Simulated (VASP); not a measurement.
A run of VASP 6.6.1:

Contents of INCAR:

```
SYSTEM = Si3Ge
ALGO = Normal ; EDIFF = 1E-6
ENCUT = 500 ; GGA = PE
GGA_COMPAT = .False. ; ISIF = 2
ISMEAR = 0 ; LASPH = .True.
LCHARG = .True. ; LELF = .True.
LREAL = .False. ; LVHAR = .True.
LWAVE = .False. ; NBANDS = 21
NELM = 120 ; PREC = Accurate
SIGMA = 0.01
```

Contents of KPOINTS:

```
k-points
0
Gamma
  4 4 2
  0 0 0
```

The input POSCAR:

```
Si3Ge
1.0
    3.8880966177      0.0000000000      0.0000000000
    0.0000000000      3.8880966177      0.0000000000
    0.0000000000      0.0000000000      5.4836775972
Si Ge
3 1
Direct
    0.5000000000      0.0000000000      0.7548774920
    0.5000000000      0.5000000000      0.0000000000
    0.0000000000      0.5000000000      0.2451225080
    0.0000000000      0.0000000000      0.5000000000
```

Potentials or basis: VASP PAW PBE potentials, release 64 (Si, Ge_d).

Run with:

```sh
$ cat potpaw_PBE.64/Si/POTCAR potpaw_PBE.64/Ge_d/POTCAR > POTCAR
$ mpirun -np 1 vasp_std > vasp.out
```

Hardware: 1 thread of Intel(R) Xeon(R) Processor (Emerald Rapids), on a shared host.

Question: How long does it take, and how much memory?

Answer: Run time: 16 s on 1 thread of Intel(R) Xeon(R) Processor (Emerald Rapids) (shared host), peak memory 0.18 GiB. Counts: scf iterations 12, k points 12.
